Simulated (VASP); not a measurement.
# Ca3AsP (Pm-3m) in VASP: relaxation of cell and atoms with PBE

Aim: the relaxation of cell and atoms of Ca3AsP with PBE.

Everything below comes from runs of VASP 6.6.1. Logs are shortened: lines on timing, memory, paths and dates and some standing lists are left out, and cuts for length are marked.

**1. The cell of the first run**

The structure is cubic, space group Pm-3m (No. 221). The conventional cell has a = 5.334 Å, b = 5.334 Å, c = 5.334 Å, α = 90.00°, β = 90.00°, γ = 90.00°. Ca (site symmetry 4/mmm) has 2 P at 2.67 Å within 3.5 Å. P (site symmetry m-3m) has 6 Ca at 2.67 Å within 3.5 Å. Within 5.0 Å of As (site symmetry m-3m) lie 12 Ca at 3.77 Å and 8 P at 4.62 Å.

**2. Relaxation of cell and atoms, PBE**

Input file INCAR:

```
  PREC = Accurate
  ENCUT = 500
  EDIFF = 1E-7
  ISMEAR = 0
  SIGMA = 0.01
  LREAL = F
  LASPH = T
  NELM = 120
  ALGO = Normal
  ISIF = 3
  LWAVE = F
  LCHARG = F
  GGA = PE
  IBRION = 2
  NSW = 60
  EDIFFG = -0.02
  GGA_COMPAT = F
  NELMIN = 4
```

Input file KPOINTS:

```
Automatic mesh
0
Gamma
  3 3 3
```

Input file POSCAR:

```
Ca3AsP
1.0
    5.3338990000      0.0000000000      0.0000000000
    0.0000000000      5.3338990000      0.0000000000
    0.0000000000      0.0000000000      5.3338990000
Ca P As
3 1 1
Direct
    0.0000000000      0.5000000000      0.5000000000
    0.5000000000      0.0000000000      0.5000000000
    0.5000000000      0.5000000000      0.0000000000
    0.5000000000      0.5000000000      0.5000000000
    0.0000000000      0.0000000000      0.0000000000
```

Potentials or basis: VASP PAW PBE potentials, release 64 (Ca_sv, P, As).

Run with:

```console
$ cat potpaw_PBE.64/Ca_sv/POTCAR potpaw_PBE.64/P/POTCAR potpaw_PBE.64/As/POTCAR > POTCAR
$ mpirun -np 1 vasp_std > vasp.out
```

OUTCAR:

```text
PREC = Accurate
   ENCUT = 500
   EDIFF = 1E-7
   ISMEAR = 0
   LREAL = F
   LASPH = T
   NELM = 120
   ISIF = 3
   GGA = PE
   IBRION = 2
   NSW = 60
   EDIFFG = -0.02
   NELMIN = 4

 ion  position               nearest neighbor table
   1  0.000  0.500  0.500-   4 2.67   4 2.67
   2  0.500  0.000  0.500-   4 2.67   4 2.67
   3  0.500  0.500  0.000-   4 2.67   4 2.67
   4  0.500  0.500  0.500-   1 2.67   2 2.67   3 2.67   3 2.67   2 2.67   1 2.67
   5  0.000  0.000  0.000-

  LATTYP: Found a simple cubic cell.
 ALAT       =     5.3338990000

  Lattice vectors:

 A1 = (   5.3338990000,   0.0000000000,   0.0000000000)
 A2 = (   0.0000000000,   5.3338990000,   0.0000000000)
 A3 = (   0.0000000000,   0.0000000000,   5.3338990000)

Analysis of symmetry for initial positions (statically):
=====================================================================
 Subroutine PRICEL returns:
 Original cell was already a primitive cell.

 Routine SETGRP: Setting up the symmetry group for a
 simple cubic supercell.

 Subroutine GETGRP returns: Found 48 space group operations
 (whereof 48 operations were pure point group operations)
 out of a pool of 48 trial point group operations.

The static configuration has the point symmetry O_h .

Analysis of symmetry for dynamics (positions and initial velocities):
=====================================================================
 Subroutine PRICEL returns:
 Original cell was already a primitive cell.

 Routine SETGRP: Setting up the symmetry group for a
 simple cubic supercell.

 Subroutine GETGRP returns: Found 48 space group operations
 (whereof 48 operations were pure point group operations)
 out of a pool of 48 trial point group operations.

The dynamic configuration has the point symmetry O_h .

 Subroutine INISYM returns: Found 48 space group operations
 (whereof 48 operations are pure point group operations),
 and found     1 'primitive' translations

----------------------------------------------------------------------------------------

                                     Primitive cell

  volume of cell :     151.7520

  direct lattice vectors                    reciprocal lattice vectors
     5.333899000  0.000000000  0.000000000     0.187480115  0.000000000  0.000000000
     0.000000000  5.333899000  0.000000000     0.000000000  0.187480115  0.000000000
     0.000000000  0.000000000  5.333899000     0.000000000  0.000000000  0.187480115

  length of vectors
     5.333899000  5.333899000  5.333899000     0.187480115  0.187480115  0.187480115

  position of ions in fractional coordinates (direct lattice)
     0.000000000  0.500000000  0.500000000
     0.500000000  0.000000000  0.500000000
     0.500000000  0.500000000  0.000000000
     0.500000000  0.500000000  0.500000000
     0.000000000  0.000000000  0.000000000

  ion indices of the primitive-cell ions
   primitive index   ion index
                 1           1
                 2           2
                 3           3
                 4           4
                 5           5

----------------------------------------------------------------------------------------

 KPOINTS: Automatic mesh

Automatic generation of k-mesh.
 Grid dimensions read from file:
 generate k-points for:    3    3    3

 Generating k-lattice:

  Cartesian coordinates                     Fractional coordinates (reciprocal lattice)
     0.062493372  0.000000000  0.000000000     0.333333333  0.000000000  0.000000000
     0.000000000  0.062493372  0.000000000     0.000000000  0.333333333  0.000000000
     0.000000000  0.000000000  0.062493372     0.000000000  0.000000000  0.333333333

  Length of vectors
     0.062493372  0.062493372  0.062493372

  Shift w.r.t. Gamma in fractional coordinates (k-lattice)
     0.000000000  0.000000000  0.000000000

 Subroutine IBZKPT returns following result:
 ===========================================

 Found      4 irreducible k-points:

 Following reciprocal coordinates:
            Coordinates               Weight
  0.000000  0.000000  0.000000      1.000000
  0.333333  0.000000  0.000000      6.000000
  0.333333  0.333333  0.000000     12.000000
  0.333333  0.333333  0.333333      8.000000
   k-points           NKPTS =      4   k-points in BZ     NKDIM =      4   number of bands    NBANDS=     24
   number of dos      NEDOS =    301   number of ions     NIONS =      5
   total plane-waves  NPLWV =  64000
   dimension x,y,z NGX =    40 NGY =   40 NGZ =   40
   dimension x,y,z NGXF=    80 NGYF=   80 NGZF=   80
   ions per type =               3   1   1
   NGX,Y,Z   is equivalent  to a cutoff of  12.47, 12.47, 12.47 a.u.
   NGXF,Y,Z  is equivalent  to a cutoff of  24.93, 24.93, 24.93 a.u.
 SYSTEM =  unknown system
   PREC   = accura    normal or accurate (medium, high low for compatibility)
   ISTART =      0    job   : 0-new  1-cont  2-samecut
   ICHARG =      2    charge: 1-file 2-atom 10-const
   ISPIN  =      1    spin polarized calculation?
   LNONCOLLINEAR =      F non collinear calculations
   LSORBIT =      F    spin-orbit coupling
   LASPH  =      T    aspherical Exc in radial PAW
   ENCUT  =  500.0 eV  36.75 Ry    6.06 a.u.   9.72  9.72  9.72*2*pi/ulx,y,z
   NELM   =    120;   NELMIN=  4; NELMDL= -5     # of ELM steps
   EDIFF  = 0.1E-06   stopping-criterion for ELM
   LREAL  =      F    real-space projection
   EDIFFG = -.2E-01   stopping-criterion for IOM
   NSW    =     60    number of steps for IOM
   IBRION =      2    ionic relax: 0-MD 1-quasi-New 2-CG
   NFREE  =      1    steps in history (QN), initial steepest desc. (CG)
   ISIF   =      3    stress and relaxation
   ISYM   =      2    0-nonsym 1-usesym 2-fastsym
   POTIM  = 0.5000    time-step for ionic-motion
   TEBEG  =    0.0;   TEEND  =   0.0 temperature during run
   PSTRESS=    0.0 pullay stress
   NELECT =      40.0000    total number of electrons
   NUPDOWN=      -1.0000    fix difference up-down
   EMIN   =  10.00;   EMAX   =-10.00  energy-range for DOS
   EFERMI =   0.00;   METHOD = LEGACY
   ISMEAR =     0;   SIGMA  =   0.01  broadening in eV -4-tet -1-fermi 0-gaus
   EFERMI_NEDOS =   21; number of points for ismear=-14 and -15
   IALGO  =     38    algorithm
   IMIX   =      4    mixing-type and parameters
     AMIX     =   0.40;   BMIX     =  1.00
     AMIX_MAG =   1.60;   BMIX_MAG =  1.00
  volume/ion in A,a.u.               =      30.35       204.81
  Fermi-wavevector in a.u.,A,eV,Ry     =   1.049663  1.983576 14.990806  1.101793
  Thomas-Fermi vector in A             =   2.184635
   LORBIT       =      0    0 simple, 1 ext, 2 COOP (PROOUT), +10 PAW based schemes
   GGA     = PE    functional components
   LHFCALC =     F    Hartree Fock is set to
   AEXX    =    0.0000 exact exchange contribution
   IVDW    =     0    specifies the selected vdW correction
   LEPSILON=     F    determine dielectric tensor
   LRPA    =     F    only Hartree local field effects (RPA)
 conjugate gradient relaxation of ions
 non-spin polarized calculation
 Gauss-broadening in eV      SIGMA  =   0.01
  energy-cutoff  :      500.00
  volume of cell :      151.75
 maximum number of plane-waves:      3887
 NGX is ok and might be reduce to    40

 number of electron      39.9999982 magnetization

 Free energy of the ion-electron system (eV)
  ---------------------------------------------------
  ext. energy  EPLUGINS =         0.00000000
  ---------------------------------------------------
  free energy    TOTEN  =       -20.09876245 eV

  energy without entropy =      -20.09876245  energy(sigma->0) =      -20.09876245

 E-fermi :   2.7442     XC(G=0):  -8.4447

 val. band max:        2.6540855852   @ k =   0.0000   0.0000   0.0000
 cond. band min:       2.8241329411   @ k =   0.0000   0.0000   0.0000
 fundamental gap:      0.1700473559
 Fermi energy:         2.7441957820

 k-point     1 :       0.0000    0.0000    0.0000
  band No.  band energies     occupation
      1     -38.5159      2.00000
      2     -38.4909      2.00000
      3     -38.4909      2.00000
      4     -19.6207      2.00000
      5     -19.6207      2.00000
      6     -19.6207      2.00000
[... 16 lines left out ...]
     23       3.5325      0.00000
     24       3.7251      0.00000

 k-point     2 :       0.3333    0.0000    0.0000
  band No.  band energies     occupation
      1     -38.5106      2.00000
      2     -38.4961      2.00000
      3     -38.4909      2.00000
      4     -19.6015      2.00000
      5     -19.6015      2.00000
      6     -19.5934      2.00000
[... 16 lines left out ...]
     23       4.1034      0.00000
     24       4.8910      0.00000

 k-point     3 :       0.3333    0.3333    0.0000
  band No.  band energies     occupation
      1     -38.5062      2.00000
      2     -38.4970      2.00000
      3     -38.4942      2.00000
      4     -19.6184      2.00000
      5     -19.5877      2.00000
      6     -19.5820      2.00000
[... 16 lines left out ...]
     23       4.6815      0.00000
     24       4.7664      0.00000

 k-point     4 :       0.3333    0.3333    0.3333
  band No.  band energies     occupation
      1     -38.5032      2.00000
      2     -38.4970      2.00000
      3     -38.4970      2.00000
      4     -19.6542      2.00000
      5     -19.6071      2.00000
      6     -19.6071      2.00000
[... 16 lines left out ...]
     23       4.8647      0.00000
     24       4.8647      0.00000

------------------------ aborting loop because EDIFF is reached ----------------------------------------

  FORCE on cell =-STRESS in cart. coord.  units (eV):
  Direction    XX          YY          ZZ          XY          YZ          ZX
  --------------------------------------------------------------------------------------
  -------------------------------------------------------------------------------------
  Total        0.0436455      0.0436455      0.0436455     -0.0000000      0.0000000     -0.0000000
  in kB        0.4608034      0.4608034      0.4608034     -0.0000000      0.0000000     -0.0000000
  external PRESSURE =       0.4608034 kB  Pullay stress =       0.0000000 kB

 VOLUME and BASIS-vectors are now :
 -----------------------------------------------------------------------------
  energy-cutoff  :      500.00
  volume of cell :      151.75
      direct lattice vectors                 reciprocal lattice vectors
     5.333899000  0.000000000  0.000000000     0.187480115  0.000000000  0.000000000
     0.000000000  5.333899000  0.000000000     0.000000000  0.187480115  0.000000000
     0.000000000  0.000000000  5.333899000     0.000000000  0.000000000  0.187480115

 POSITION                                       TOTAL-FORCE (eV/Angst)
 -----------------------------------------------------------------------------------
      0.00000      2.66695      2.66695         0.000000      0.000000      0.000000
      2.66695      0.00000      2.66695         0.000000      0.000000      0.000000
      2.66695      2.66695      0.00000         0.000000      0.000000      0.000000
      2.66695      2.66695      2.66695         0.000000      0.000000      0.000000
      0.00000      0.00000      0.00000         0.000000      0.000000      0.000000
 -----------------------------------------------------------------------------------
    total drift:                               -0.000000     -0.000000     -0.000000

  FREE ENERGIE OF THE ION-ELECTRON SYSTEM (eV)
  ---------------------------------------------------
  free  energy   TOTEN  =       -20.0987624477 eV

  energy  without entropy=      -20.0987624477  energy(sigma->0) =      -20.09876245

 reached required accuracy - stopping structural energy minimisation
```

Run time: 29 s. Hardware: 1 thread of Intel Xeon (Emerald Rapids), shared host; peak memory 0.24 GiB.

What came out:

```yaml
Free_energy: -20.0988 eV
Pressure_after_relaxing: 0.0 GPa
Band_gap_on_the_k_mesh: 0.17 eV
```

Final structure:
```
CELL_PARAMETERS angstrom
5.33390 0.00000 0.00000
0.00000 5.33390 0.00000
0.00000 0.00000 5.33390
ATOMIC_POSITIONS crystal
Ca 0.00000 0.50000 0.50000
Ca 0.50000 0.00000 0.50000
Ca 0.50000 0.50000 0.00000
P 0.50000 0.50000 0.50000
As 0.00000 0.00000 0.00000
```

Levels at points of the mesh, in eV from the valence-band top:
```tsv
k point	band 18	band 19	band 20	band 21	band 22	band 23
(0.00, 0.00, 0.00)	0.00	0.00	0.00	0.17	0.88	0.88
```

Caveat: the relaxation stopped at its first step, so nothing moved; semilocal functionals underestimate gaps, and a narrow one can read as zero.
